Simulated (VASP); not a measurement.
# SiO2 (Fddd) in VASP: further runs, part 3 of 3

VASP 6.6.1. Earlier steps stand in the parts before.

**6. Single point, PBE**

This run uses another cell than the first one, of 14.40 Å³/atom.

File INCAR:

```
SYSTEM = SiO2
  ALGO = Normal
  EDIFF = 1E-6
  ENCUT = 520
  GGA = PE
  ISIF = 2
  ISMEAR = 0
  LASPH = .True.
  LCHARG = .False.
  LREAL = .False.
  LWAVE = .False.
  NBANDS = 44
  NELM = 100
  PREC = Accurate
  SIGMA = 0.02
```

File KPOINTS:

```
k-points
0
Gamma
  6 6 6
  0 0 0
```

File POSCAR:

```
SiO2
1.0
    0.0000000000      4.8084189828      7.4795963922
    2.4017726877      0.0000000000      7.4795963922
    2.4017726877      4.8084189828      0.0000000000
Si O
4 8
Direct
    0.5634761090      0.5634761090      0.9365238910
    0.3134761090      0.3134761090      0.6865238910
    0.6865238910      0.6865238910      0.3134761090
    0.9365238910      0.9365238910      0.5634761090
    0.6250000000      0.1250000000      0.6250000000
    0.6250000000      0.6250000000      0.1250000000
    0.6250000000      0.6250000000      0.6250000000
    0.1250000000      0.6250000000      0.6250000000
    0.1892790621      0.8107209379      0.1892790621
    0.8107209379      0.1892790621      0.8107209379
    0.4392790621      0.0607209379      0.4392790621
    0.0607209379      0.4392790621      0.0607209379
```

Potentials or basis: VASP PAW PBE potentials, release 64 (Si, O).

On the command line:

```
$ cat potpaw_PBE.64/Si/POTCAR potpaw_PBE.64/O/POTCAR > POTCAR
$ mpirun -np 1 vasp_std > vasp.out
```

OUTCAR:

```text
SYSTEM = SiO2
   EDIFF = 1E-6
   ENCUT = 520
   GGA = PE
   ISIF = 2
   ISMEAR = 0
   LASPH = .True.
   LREAL = .False.
   NELM = 100
   PREC = Accurate

 ion  position               nearest neighbor table
   1  0.563  0.563  0.937-   6 1.63   7 1.63   9 1.64  10 1.64   4 3.06   4 3.06
   2  0.313  0.313  0.687-   5 1.63   8 1.63  11 1.64  12 1.64   3 3.06   3 3.06
   3  0.687  0.687  0.313-   6 1.63   7 1.63  11 1.64  12 1.64   2 3.06   2 3.06
   4  0.937  0.937  0.563-   5 1.63   8 1.63   9 1.64  10 1.64   1 3.06   1 3.06
   5  0.625  0.125  0.625-   2 1.63   4 1.63
   6  0.625  0.625  0.125-   1 1.63   3 1.63
   7  0.625  0.625  0.625-   1 1.63   3 1.63
   8  0.125  0.625  0.625-   2 1.63   4 1.63
   9  0.189  0.811  0.189-   1 1.64   4 1.64
  10  0.811  0.189  0.811-   1 1.64   4 1.64
  11  0.439  0.061  0.439-   2 1.64   3 1.64
  12  0.061  0.439  0.061-   2 1.64   3 1.64

  LATTYP: Found a face centered orthorhombic cell.
 ALAT       =     4.8035453754
 B/A-ratio  =     2.0020291710
 C/A-ratio  =     3.1141982880

[... 216 lines left out ...]
      5     -17.1528      2.00000
      6     -17.0598      2.00000
[... 1117 lines left out ...]
     43      11.7571      0.00000
     44      12.0259      0.00000

 [... further k-points ...]

------------------------ aborting loop because EDIFF is reached ----------------------------------------

  FORCE on cell =-STRESS in cart. coord.  units (eV):
  Direction    XX          YY          ZZ          XY          YZ          ZX
  --------------------------------------------------------------------------------------
  -------------------------------------------------------------------------------------
  Total       -3.0716892     -3.2970596     -3.1563400      0.0000000      0.0000000      0.0000000
  in kB      -28.4869193    -30.5770105    -29.2719735      0.0000000      0.0000000      0.0000000
  external PRESSURE =     -29.4453011 kB  Pullay stress =       0.0000000 kB

 VOLUME and BASIS-vectors are now :
 -----------------------------------------------------------------------------
  energy-cutoff  :      520.00
  volume of cell :      172.76
      direct lattice vectors                 reciprocal lattice vectors
     0.000000000  4.808418983  7.479596392    -0.208179568  0.103984283  0.066848527
     2.401772688  0.000000000  7.479596392     0.208179568 -0.103984283  0.066848527
     2.401772688  4.808418983  0.000000000     0.208179568  0.103984283 -0.066848527

 POSITION                                       TOTAL-FORCE (eV/Angst)
 -----------------------------------------------------------------------------------
      3.60266      7.21263      8.42915         0.000000      0.000000      0.033035
      2.40177      4.80842      4.68935         0.000000      0.000000      0.033035
      2.40177      4.80842     10.26984         0.000000      0.000000     -0.033035
      3.60266      7.21263     14.00964         0.000000      0.000000     -0.033035
      1.80133      6.01052      5.60970         0.000000      0.000000      0.000000
      1.80133      3.60631      9.34950         0.000000     -0.000000      0.000000
      3.00222      6.01052      9.34950         0.000000      0.000000     -0.000000
      3.00222      3.60631      5.60970         0.000000      0.000000      0.000000
      2.40177      1.82027      7.47960         0.000000      0.000545     -0.000000
      2.40177      7.79657      7.47960         0.000000     -0.000545     -0.000000
      1.20089      4.22448      3.73980        -0.000000      0.000545      0.000000
      1.20089      0.58394      3.73980         0.000000     -0.000545      0.000000
 -----------------------------------------------------------------------------------
    total drift:                                0.000000      0.000000      0.000000

  FREE ENERGIE OF THE ION-ELECTRON SYSTEM (eV)
  ---------------------------------------------------
  free  energy   TOTEN  =       -94.7371174293 eV

  energy  without entropy=      -94.7371174293  energy(sigma->0) =      -94.73711743
```

OSZICAR:

```text
N       E                     dE             d eps       ncg     rms          rms(c)
DAV:   1     0.399106969922E+03    0.39911E+03   -0.32862E+04  4056   0.133E+03
DAV:   2    -0.761868199977E+02   -0.47529E+03   -0.46139E+03  5144   0.310E+02
DAV:   3    -0.106988497070E+03   -0.30802E+02   -0.30653E+02  5040   0.839E+01
DAV:   4    -0.107393213194E+03   -0.40472E+00   -0.40404E+00  4992   0.106E+01
DAV:   5    -0.107400252764E+03   -0.70396E-02   -0.70341E-02  4988   0.136E+00    0.283E+01
DAV:   6    -0.946746853399E+02    0.12726E+02   -0.49616E+01  4732   0.323E+01    0.132E+01
DAV:   7    -0.947215473839E+02   -0.46862E-01   -0.14173E+00  4744   0.502E+00    0.487E+00
DAV:   8    -0.947204515546E+02    0.10958E-02   -0.59715E-02  4940   0.160E+00    0.197E+00
DAV:   9    -0.947348627872E+02   -0.14411E-01   -0.37053E-02  4464   0.122E+00    0.371E-01
DAV:  10    -0.947370260283E+02   -0.21632E-02   -0.41511E-03  4672   0.303E-01    0.125E-01
DAV:  11    -0.947371006488E+02   -0.74620E-04   -0.62329E-04  4688   0.138E-01    0.264E-02
DAV:  12    -0.947371134105E+02   -0.12762E-04   -0.87256E-05  4768   0.436E-02    0.202E-02
DAV:  13    -0.947371164960E+02   -0.30855E-05   -0.98932E-06  4712   0.163E-02    0.635E-03
DAV:  14    -0.947371174293E+02   -0.93336E-06   -0.51253E-07  3288   0.449E-03
   1 F= -.94737117E+02 E0= -.94737117E+02  d E =-.180243E-11
```

It took 4.4 min on 1 thread of Intel Xeon 6975P-C (Granite Rapids), shared host; peak memory 0.56 GiB.

What came out:

- Free energy: -94.7371 eV
- Pressure: -2.9 GPa
- Largest force: 0.033 eV/Å
- Band gap on the k mesh: 5.42 eV

Forces in eV/Å, atoms in the order of the input:
```
Si   0.000  0.000  0.033
Si   0.000  0.000  0.033
Si   0.000  0.000 -0.033
Si   0.000  0.000 -0.033
O    0.000  0.000  0.000
O    0.000  0.000  0.000
O    0.000  0.000  0.000
O    0.000  0.000  0.000
O    0.000  0.001  0.000
O    0.000 -0.001  0.000
O    0.000  0.001  0.000
O    0.000 -0.001  0.000
```

Levels at points of the mesh, in eV from the valence-band top:
| k point | band 29 | band 30 | band 31 | band 32 | band 33 | band 34 | band 35 | band 36 |
| --- | --- | --- | --- | --- | --- | --- | --- | --- |
| (0.00, 0.00, 0.00) | -0.66 | -0.43 | -0.07 | 0.00 | 5.42 | 8.00 | 8.18 | 8.26 |
| (0.50, 0.00, 0.00) | -0.61 | -0.57 | -0.33 | -0.27 | 7.67 | 8.34 | 8.44 | 9.21 |
| (0.50, 0.50, 0.00) | -0.61 | -0.61 | -0.17 | -0.17 | 6.55 | 6.55 | 8.56 | 8.56 |
| (0.50, 0.00, 0.50) | -0.82 | -0.82 | -0.24 | -0.24 | 7.55 | 7.55 | 9.33 | 9.33 |
| (0.00, 0.50, 0.50) | -0.87 | -0.87 | -0.12 | -0.12 | 7.74 | 7.74 | 8.80 | 8.80 |

**7. Relaxation of shape and atoms at fixed volume, PBE (13.18 Å³/atom)**

This run uses another cell than the first one, of 13.18 Å³/atom.

File INCAR:

```
SYSTEM = SiO2
ALGO     = Normal         ! electronic algorithm
EDIFF    = 1E-7           ! SCF threshold, eV
EDIFFG   = -0.01          ! ionic threshold
ENCUT    = 600            ! plane-wave cutoff, eV
GGA      = PE             ! functional
IBRION   = 2              ! ionic algorithm
ISIF     = 4              ! what is computed and relaxed
ISMEAR   = 0              ! smearing method
LASPH    = .True.         ! aspherical terms in the spheres
LCHARG   = .False.        ! write CHGCAR
LREAL    = .False.        ! projectors in reciprocal space
LWAVE    = .False.        ! write WAVECAR
NELM     = 60             ! most SCF steps
NSW      = 50             ! ionic steps
PREC     = Accurate       ! precision mode
SIGMA    = 0.02           ! smearing width, eV
```

KPOINTS is that of step 6.

File POSCAR:

```
SiO2
1.0
    0.0000000000      4.6556966990      7.2958880393
    2.3284685095      0.0000000000      7.2958880393
    2.3284685095      4.6556966990      0.0000000000
Si O
4 8
Direct
    0.5627272679      0.5627272679      0.9372727321
    0.3127272679      0.3127272679      0.6872727321
    0.6872727321      0.6872727321      0.3127272679
    0.9372727321      0.9372727321      0.5627272679
    0.6250000000      0.1250000000      0.6250000000
    0.6250000000      0.6250000000      0.1250000000
    0.6250000000      0.6250000000      0.6250000000
    0.1250000000      0.6250000000      0.6250000000
    0.1825791124      0.8174208876      0.1825791124
    0.8174208876      0.1825791124      0.8174208876
    0.4325791124      0.0674208876      0.4325791124
    0.0674208876      0.4325791124      0.0674208876
```

On the command line:

```
$ cat potpaw_PBE.64/Si/POTCAR potpaw_PBE.64/O/POTCAR > POTCAR
$ mpirun -np 1 vasp_std > vasp.out
```

It took 54 min on 1 thread of Oxide Virtual Turin-like, shared host; peak memory 0.63 GiB.

The run converged. Its results:

| Item | Value |
| --- | --- |
| Free energy | -94.5403 eV |
| Energy gained by relaxing | 2.5 meV/atom |
| Ionic steps | 12 |
| Pressure after relaxing | 7.9 GPa |
| Band gap on the k mesh | 5.88 eV |

Forces on the atoms (eV/Å):
```
Si   0.000  0.000  0.000
Si   0.000  0.000  0.000
Si   0.000  0.000  0.000
Si   0.000  0.000  0.000
O    0.000  0.000  0.000
O    0.000  0.000  0.000
O    0.000  0.000  0.000
O    0.000  0.000  0.000
O    0.000  0.002  0.000
O    0.000 -0.002  0.000
O    0.000  0.002  0.000
O    0.000 -0.002  0.000
```

The path:
| step | energy change (eV) | largest force (eV/Å) | pressure (GPa) | volume (Å³) |
| --- | --- | --- | --- | --- |
| 1 | 0.0000 | 0.4292 | 9.94 | 158.18 |
| 2 | -0.0232 | 0.2288 | 8.76 | 158.18 |
| 3 | -0.0255 | 0.3256 | 8.25 | 158.18 |
| 4 | -0.0159 | 0.5649 | 7.32 | 158.18 |
| 5 | -0.0297 | 0.0074 | 7.92 | 158.18 |
| 6 | -0.0301 | 0.0005 | 7.92 | 158.18 |
| 7 | -0.0304 | 0.0101 | 7.94 | 158.18 |
| 8 | -0.0302 | 0.0317 | 7.96 | 158.18 |
| 9 | -0.0305 | 0.0172 | 7.94 | 158.18 |
| 10 | -0.0305 | 0.0483 | 7.90 | 158.18 |
| 11 | -0.0305 | 0.0110 | 7.93 | 158.18 |
| 12 | -0.0306 | 0.0023 | 7.88 | 158.18 |

Final structure:
```
Si O
1.0
     0.00000    4.64060    7.32752
     2.32596    0.00000    7.32752
     2.32596    4.64060    0.00000
Si O
4 8
Direct
  0.56223 0.56223 0.93777
  0.31223 0.31223 0.68777
  0.68777 0.68777 0.31223
  0.93777 0.93777 0.56223
  0.62500 0.12500 0.62500
  0.62500 0.62500 0.12500
  0.62500 0.62500 0.62500
  0.12500 0.62500 0.62500
  0.17877 0.82123 0.17877
  0.82123 0.17877 0.82123
  0.42877 0.07123 0.42877
  0.07123 0.42877 0.07123
```

Levels at points of the mesh, in eV from the valence-band top:
| k point | band 28 | band 29 | band 30 | band 31 | band 32 | band 33 | band 34 | band 35 | band 36 | band 37 |
| --- | --- | --- | --- | --- | --- | --- | --- | --- | --- | --- |
| (0.00, 0.00, 0.00) | -0.87 | -0.50 | -0.48 | -0.04 | 0.00 | 5.88 | 8.40 | 8.56 | 8.76 | 9.09 |
| (0.50, 0.00, 0.00) | -0.84 | -0.61 | -0.54 | -0.31 | -0.25 | 8.41 | 8.94 | 9.25 | 9.76 | 9.91 |
| (0.50, 0.50, 0.00) | -0.82 | -0.65 | -0.65 | -0.13 | -0.13 | 7.05 | 7.05 | 8.91 | 8.91 | 9.56 |
| (0.50, 0.00, 0.50) | -1.34 | -0.94 | -0.94 | -0.31 | -0.31 | 7.93 | 7.93 | 9.59 | 9.59 | 10.09 |
| (0.00, 0.50, 0.50) | -1.28 | -0.93 | -0.93 | -0.16 | -0.16 | 8.28 | 8.28 | 9.20 | 9.20 | 9.93 |

**8. Overview**

```csv
task,cell,cutoff (eV),gap on the mesh (eV),pressure (GPa),largest force (eV/Å)
single point,"a = 8.531, b = 7.632, c = 4.873 Å, angles 82.9, 62.6, 34.5°, 12 atoms, atomic positions A",520,5.72,30.3,0.07
single point,"a = 8.575, b = 7.616, c = 5.089 Å, angles 82.3, 61.7, 36.0°, 12 atoms, atomic positions B",520,5.94,15.2,0.05
single point,"a = 8.892, b = 7.856, c = 5.375 Å, angles 82.1, 61.1, 36.8°, 12 atoms, atomic positions C",520,5.42,-2.9,0.03
relaxation of shape and atoms at fixed volume,"relaxed from a = 8.655, b = 7.658, c = 5.206 Å, angles 82.2, 61.2, 36.6°, 12 atoms, atomic positions D",600,5.88,7.9,-
```

Alike in all rows: level PBE; potentials or basis VASP PAW PBE potentials, release 64 (Si, O); no spin polarisation; k mesh 6 × 6 × 6; smearing gaussian 0.02 eV.

Caveats: the cell stands under pressure (at least some runs).

Total energies depend on the potentials used, so only differences within one code and one set of settings carry meaning.
